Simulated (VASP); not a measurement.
# Al3In3GaB3N10 (P1) in VASP: single point with PBE

Aim: the single point of Al3In3GaB3N10 with PBE.

All numbers are computed with VASP 6.6.1; they aren't measurements. Logs are shortened: lines on timing, memory, paths and dates and some standing lists are left out, and cuts for length are marked.

### 1 The cell of the first run

The typed cell holds 20 atoms: a = 5.687 Å, b = 5.360 Å, c = 8.122 Å, α = 81.43°, β = 72.28°, γ = 72.82°.

### 2 Single point, PBE

INCAR reads:

```
SYSTEM = Al3In3GaB3N10
PREC = Accurate
ENCUT = 520
EDIFF = 1E-6
ISMEAR = 0
SIGMA = 0.02
LREAL = Auto
LASPH = .True.
NELM = 100
ALGO = Normal
ISIF = 2
LWAVE = .False.
LCHARG = .False.
GGA = PE
NBANDS = 76
```

KPOINTS reads:

```
Automatic mesh
0
Gamma
  5 5 3
  0 0 0
```

POSCAR reads:

```
Al3In3GaB3N10
1.0
    2.3250450000      2.5087400000      4.5439900000
   -2.1277130000     -2.3080450000      4.3449760000
    6.4071900000     -4.4453320000      2.2698930000
B N Al Ga In
3 10 3 1 3
Direct
    0.0976463078      0.0565176268      0.6018366556
    0.3429721697      0.3871488809      0.4222991835
    0.5830992742      0.5333168668      0.6005662829
    0.6209004663      0.7843974912      0.6045211606
    0.4738838535      0.3831116486      0.7613980856
    0.9683112499      0.9200002256      0.7744298892
    0.3667542238      0.9139783280      0.9792072722
    0.8110467017      0.9075217659      0.1878154895
    0.6029553437      0.3991487285      0.4375211710
    0.1334604047      0.9078042786      0.4543136941
    0.1589856020      0.3074227849      0.5821654238
    0.9245315291      0.3887083733      0.9714640663
    0.3040507732      0.3990951098      0.2495402976
    0.1087784804      0.5265762875      0.7609514906
    0.5975805252      0.0035981239      0.7758703028
    0.0194807007      0.0221906178      0.9756797390
    0.8074715685      0.9711311865      0.4156545861
    0.4043764838      0.9700073621      0.2248302696
    0.5230836521      0.4974471807      0.9881902035
    0.9188732674      0.4873485772      0.2231004812
```

Potentials or basis: VASP PAW PBE potentials, release 64 (B, N, Al, Ga_d, In_d).

Started as:

```console
$ cat potpaw_PBE.64/B/POTCAR potpaw_PBE.64/N/POTCAR potpaw_PBE.64/Al/POTCAR potpaw_PBE.64/Ga_d/POTCAR potpaw_PBE.64/In_d/POTCAR > POTCAR
$ mpirun -np 1 vasp_std > vasp.out
```

OUTCAR:

```text
SYSTEM = Al3In3GaB3N10
   PREC = Accurate
   ENCUT = 520
   EDIFF = 1E-6
   ISMEAR = 0
   LREAL = Auto
   LASPH = .True.
   NELM = 100
   ISIF = 2
   GGA = PE

 ion  position               nearest neighbor table
   1  0.098  0.057  0.602-  11 1.46  10 1.47   6 1.56  18 3.05
   2  0.343  0.387  0.422-  13 1.48  11 1.50   9 1.54  18 2.82
   3  0.583  0.533  0.601-   4 1.43   5 1.49   9 1.56  14 2.62  19 3.04  20 3.08
   4  0.621  0.784  0.605-   3 1.43  15 1.90  17 1.91
   5  0.474  0.383  0.761-   3 1.49  15 1.94  14 1.99  19 2.14
   6  0.968  0.920  0.774-   1 1.56  16 1.93  15 2.02  14 2.03
   7  0.367  0.914  0.979-  15 1.87  16 1.89  18 2.14  19 2.14
   8  0.811  0.908  0.188-  16 1.90  17 1.92  20 2.15  18 2.17
   9  0.603  0.399  0.438-   2 1.54   3 1.56  20 2.20  17 2.25
  10  0.133  0.908  0.454-   1 1.47  17 1.90  18 2.08
  11  0.159  0.307  0.582-   1 1.46   2 1.50  14 1.90
  12  0.925  0.389  0.971-  16 1.88  14 1.89  19 2.15  20 2.17
  13  0.304  0.399  0.250-   2 1.48  20 2.17  19 2.19  18 2.22
  14  0.109  0.527  0.761-  12 1.89  11 1.90   5 1.99   6 2.03   3 2.62  16 3.08  16 3.23  15 3.24
                            19 3.32  15 3.33  19 3.37  20 3.57
  15  0.598  0.004  0.776-   7 1.87   4 1.90   5 1.94   6 2.02  17 2.81  19 3.06  16 3.17  19 3.23
                            14 3.24  16 3.31  14 3.33  18 3.47
  16  0.019  0.022  0.976-  12 1.88   7 1.89   8 1.90   6 1.93  14 3.08  15 3.17  19 3.18  14 3.23
                            20 3.25  15 3.31  18 3.34  20 3.34  19 3.38  18 3.54
  17  0.807  0.971  0.416-  10 1.90   4 1.91   8 1.92   9 2.25  15 2.81  20 3.03  20 3.11  18 3.14
                            18 3.27
  18  0.404  0.970  0.225-  10 2.08   7 2.14   8 2.17  13 2.22   2 2.82   1 3.05  17 3.14  19 3.20
                            17 3.27  20 3.28  20 3.29  19 3.30  16 3.34  15 3.47  16 3.54
  19  0.523  0.497  0.988-   5 2.14   7 2.14  12 2.15  13 2.19   3 3.04  15 3.06  16 3.18  18 3.20
                            15 3.23  18 3.30  14 3.32  20 3.35  14 3.37  16 3.38  20 3.40
  20  0.919  0.487  0.223-   8 2.15  13 2.17  12 2.17   9 2.20  17 3.03   3 3.08  17 3.11  16 3.25
                            18 3.28  18 3.29  16 3.34  19 3.35  19 3.40  14 3.57

  LATTYP: Found a triclinic cell.
 ALAT       =     6.5626273790
 B/A-ratio  =     2.0161276979
 C/A-ratio  =     0.8666471591
 COS(alpha) =     0.0036654810
 COS(beta)  =     0.6253543039
 COS(gamma) =     0.6360156883

  Lattice vectors:

 A1 = (   4.4527580000,   4.8167850000,   0.1990140000)
 A2 = (   0.1732810000,  11.5701620000,  -6.4158550000)
 A3 = (   2.3250450000,   2.5087400000,   4.5439900000)

Analysis of symmetry for initial positions (statically):
=====================================================================
 Subroutine PRICEL returns:
 Original cell was already a primitive cell.

 Routine SETGRP: Setting up the symmetry group for a
 triclinic supercell.

 Subroutine GETGRP returns: Found  1 space group operations
 (whereof  1 operations were pure point group operations)
 out of a pool of  2 trial point group operations.

The static configuration has the point symmetry C_1 .

Analysis of symmetry for dynamics (positions and initial velocities):
=====================================================================
 Subroutine PRICEL returns:
 Original cell was already a primitive cell.

 Routine SETGRP: Setting up the symmetry group for a
 triclinic supercell.

 Subroutine GETGRP returns: Found  1 space group operations
 (whereof  1 operations were pure point group operations)
 out of a pool of  2 trial point group operations.

The dynamic configuration has the point symmetry C_1 .

 Subroutine INISYM returns: Found  1 space group operations
 (whereof  1 operations are pure point group operations),
 and found     1 'primitive' translations

----------------------------------------------------------------------------------------

                                     Primitive cell

  volume of cell :     224.8602

  direct lattice vectors                    reciprocal lattice vectors
     2.325045000  2.508740000  4.543990000     0.062598222  0.145284824  0.107829125
    -2.127713000 -2.308045000  4.344976000    -0.115156533 -0.106006350  0.117448870
     6.407190000 -4.445332000  2.269893000     0.095117558 -0.087923855 -0.000126433

  length of vectors
     5.687482374  5.360321891  8.121913230     0.191450614  0.195684977  0.129529804

  position of ions in fractional coordinates (direct lattice)
     0.097646308  0.056517627  0.601836656
     0.342972170  0.387148881  0.422299184
     0.583099274  0.533316867  0.600566283
     0.620900466  0.784397491  0.604521161
     0.473883853  0.383111649  0.761398086
     0.968311250  0.920000226  0.774429889
[... 12 lines left out ...]
     0.523083652  0.497447181  0.988190203
     0.918873267  0.487348577  0.223100481

  ion indices of the primitive-cell ions
   primitive index   ion index
                 1           1
                 2           2
                 3           3
                 4           4
                 5           5
                 6           6
[... 12 lines left out ...]
                19          19
                20          20

----------------------------------------------------------------------------------------

 KPOINTS: Automatic mesh

Automatic generation of k-mesh.
 Grid dimensions read from file:
 generate k-points for:    5    5    3

 Generating k-lattice:

  Cartesian coordinates                     Fractional coordinates (reciprocal lattice)
     0.012519644  0.029056965  0.021565825     0.200000000  0.000000000  0.000000000
    -0.023031307 -0.021201270  0.023489774     0.000000000  0.200000000  0.000000000
     0.031705853 -0.029307952 -0.000042144     0.000000000 -0.000000000  0.333333333

  Length of vectors
     0.038290123  0.039136995  0.043176601

  Shift w.r.t. Gamma in fractional coordinates (k-lattice)
     0.000000000  0.000000000  0.000000000

 Subroutine IBZKPT returns following result:
 ===========================================

 Found     38 irreducible k-points:

 Following reciprocal coordinates:
            Coordinates               Weight
  0.000000  0.000000  0.000000      1.000000
  0.200000 -0.000000 -0.000000      2.000000
  0.400000  0.000000 -0.000000      2.000000
  0.000000  0.200000 -0.000000      2.000000
  0.200000  0.200000 -0.000000      2.000000
  0.400000  0.200000 -0.000000      2.000000
[... 16 lines left out ...]
 -0.200000  0.200000  0.333333      2.000000
 -0.000000  0.400000  0.333333      2.000000
 [... further k-points ...]
   k-points           NKPTS =     38   k-points in BZ     NKDIM =     38   number of bands    NBANDS=     76
   number of dos      NEDOS =    301   number of ions     NIONS =     20
   total plane-waves  NPLWV = 100800
   dimension x,y,z NGX =    42 NGY =   40 NGZ =   60
   dimension x,y,z NGXF=    84 NGYF=   80 NGZF=  120
   ions per type =               3  10   3   1   3
   NGX,Y,Z   is equivalent  to a cutoff of  12.28, 12.41, 12.28 a.u.
   NGXF,Y,Z  is equivalent  to a cutoff of  24.55, 24.81, 24.56 a.u.
 SYSTEM =  Al3In3GaB3N10
   PREC   = accura    normal or accurate (medium, high low for compatibility)
   ISTART =      0    job   : 0-new  1-cont  2-samecut
   ICHARG =      2    charge: 1-file 2-atom 10-const
   ISPIN  =      1    spin polarized calculation?
   LNONCOLLINEAR =      F non collinear calculations
   LSORBIT =      F    spin-orbit coupling
   LASPH  =      T    aspherical Exc in radial PAW
   ENCUT  =  520.0 eV  38.22 Ry    6.18 a.u.  10.57  9.97 15.10*2*pi/ulx,y,z
   NELM   =    100;   NELMIN=  2; NELMDL= -5     # of ELM steps
   EDIFF  = 0.1E-05   stopping-criterion for ELM
   LREAL  =      T    real-space projection
   EDIFFG = 0.1E-04   stopping-criterion for IOM
   NSW    =      0    number of steps for IOM
[... 5 lines left out ...]
   TEBEG  =    0.0;   TEEND  =   0.0 temperature during run
   PSTRESS=    0.0 pullay stress
   NELECT =     120.0000    total number of electrons
   NUPDOWN=      -1.0000    fix difference up-down
   EMIN   =  10.00;   EMAX   =-10.00  energy-range for DOS
   EFERMI =   0.00;   METHOD = LEGACY
   ISMEAR =     0;   SIGMA  =   0.02  broadening in eV -4-tet -1-fermi 0-gaus
   EFERMI_NEDOS =   21; number of points for ismear=-14 and -15
   IALGO  =     38    algorithm
   IMIX   =      4    mixing-type and parameters
     AMIX     =   0.40;   BMIX     =  1.00
     AMIX_MAG =   1.60;   BMIX_MAG =  1.00
  volume/ion in A,a.u.               =      11.24        75.87
  Fermi-wavevector in a.u.,A,eV,Ry     =   1.327897  2.509362 23.991298  1.763311
  Thomas-Fermi vector in A             =   2.457175
   LORBIT       =      0    0 simple, 1 ext, 2 COOP (PROOUT), +10 PAW based schemes
   GGA     = PE    functional components
   LHFCALC =     F    Hartree Fock is set to
   AEXX    =    0.0000 exact exchange contribution
   IVDW    =     0    specifies the selected vdW correction
   LEPSILON=     F    determine dielectric tensor
   LRPA    =     F    only Hartree local field effects (RPA)
 non-spin polarized calculation
 Gauss-broadening in eV      SIGMA  =   0.02
  energy-cutoff  :      520.00
  volume of cell :      224.86
 maximum number of plane-waves:      6079
 NGX is ok and might be reduce to    42

 number of electron     120.0000008 magnetization

 Free energy of the ion-electron system (eV)
  ---------------------------------------------------
  ext. energy  EPLUGINS =         0.00000000
  ---------------------------------------------------
  free energy    TOTEN  =      -136.50130876 eV

  energy without entropy =     -136.50130876  energy(sigma->0) =     -136.50130876

 E-fermi :   6.3959     XC(G=0): -11.0165

 val. band max:        6.2477584473   @ k =   0.4000   0.4000  -0.0000
 cond. band min:       7.6697751646   @ k =   0.0000   0.0000   0.0000
 fundamental gap:      1.4220167174
 Fermi energy:         6.3958636332

 k-point     1 :       0.0000    0.0000    0.0000
  band No.  band energies     occupation
      1     -10.4312      2.00000
      2      -9.4195      2.00000
      3      -9.2718      2.00000
      4      -9.0280      2.00000
      5      -8.8080      2.00000
      6      -8.7002      2.00000
[... 64 lines left out ...]
     71      12.5540      0.00000
     72      12.6688      0.00000
[... 1723 lines left out ...]
     71      12.4346      0.00000
     72      12.6622      0.00000

 [... further k-points ...]

 [bands above 72 left out]

------------------------ aborting loop because EDIFF is reached ----------------------------------------

  FORCE on cell =-STRESS in cart. coord.  units (eV):
  Direction    XX          YY          ZZ          XY          YZ          ZX
  --------------------------------------------------------------------------------------
  -------------------------------------------------------------------------------------
  Total       -0.0401605      0.0224681     -0.0388463     -0.0359921      0.0233035     -0.0163329
  in kB       -0.2861526      0.1600902     -0.2767880     -0.2564516      0.1660426     -0.1163755
  external PRESSURE =      -0.1342835 kB  Pullay stress =       0.0000000 kB

 VOLUME and BASIS-vectors are now :
 -----------------------------------------------------------------------------
  energy-cutoff  :      520.00
  volume of cell :      224.86
      direct lattice vectors                 reciprocal lattice vectors
     2.325045000  2.508740000  4.543990000     0.062598222  0.145284824  0.107829125
    -2.127713000 -2.308045000  4.344976000    -0.115156533 -0.106006350  0.117448870
     6.407190000 -4.445332000  2.269893000     0.095117558 -0.087923855 -0.000126433

 POSITION                                       TOTAL-FORCE (eV/Angst)
 -----------------------------------------------------------------------------------
      3.96286     -2.56084      2.05538         0.004459     -0.001512      0.003934
      2.67944     -1.91039      4.19919        -0.019717     -0.002641     -0.005226
      4.06893     -2.43779      6.33007        -0.004572      0.006932      0.016271
      3.64793     -2.94004      7.60175        -0.003892     -0.015031      0.003164
      5.16507     -3.08005      5.54623         0.010777      0.001403     -0.029245
      5.25579     -3.13676     10.15525         0.021887     -0.013756     -0.009592
[... 12 lines left out ...]
      6.48929     -4.22868      6.78137         0.014454     -0.005146     -0.001384
      2.52893      0.18864      6.79928         0.008139     -0.000614     -0.007132
 -----------------------------------------------------------------------------------
    total drift:                                0.011258     -0.006755      0.015875

  FREE ENERGIE OF THE ION-ELECTRON SYSTEM (eV)
  ---------------------------------------------------
  free  energy   TOTEN  =      -136.5013087629 eV

  energy  without entropy=     -136.5013087629  energy(sigma->0) =     -136.50130876
```

Run time: 30 min. Hardware: 1 thread of AMD EPYC (Zen 3), shared host; peak memory 0.54 GiB.

Results:

```yaml
Free_energy: -136.5013 eV
Pressure: 0.0 GPa
Largest_force: 0.041 eV/Å
Band_gap_on_the_k_mesh: 1.42 eV (least direct gap 1.48 eV)
```

Forces in eV/Å, atoms in the order of the input:
```
B    0.004 -0.002  0.004
B   -0.020 -0.003 -0.005
B   -0.005  0.007  0.016
N   -0.004 -0.015  0.003
N    0.011  0.001 -0.029
N    0.022 -0.014 -0.010
N   -0.038 -0.010 -0.002
N   -0.024  0.007  0.032
N   -0.004  0.000  0.005
N   -0.001  0.009 -0.008
N    0.007 -0.016  0.010
N   -0.002  0.029  0.003
N   -0.002 -0.003  0.014
Al   0.009 -0.007 -0.008
Al  -0.001  0.000 -0.002
Al   0.010 -0.003 -0.006
Ga   0.005  0.013 -0.011
In   0.009  0.010  0.002
In   0.014 -0.005 -0.001
In   0.008 -0.001 -0.007
```

Caveat: spin-orbit coupling is left out, which moves the levels of the heavy elements. A k mesh can miss the band edges.
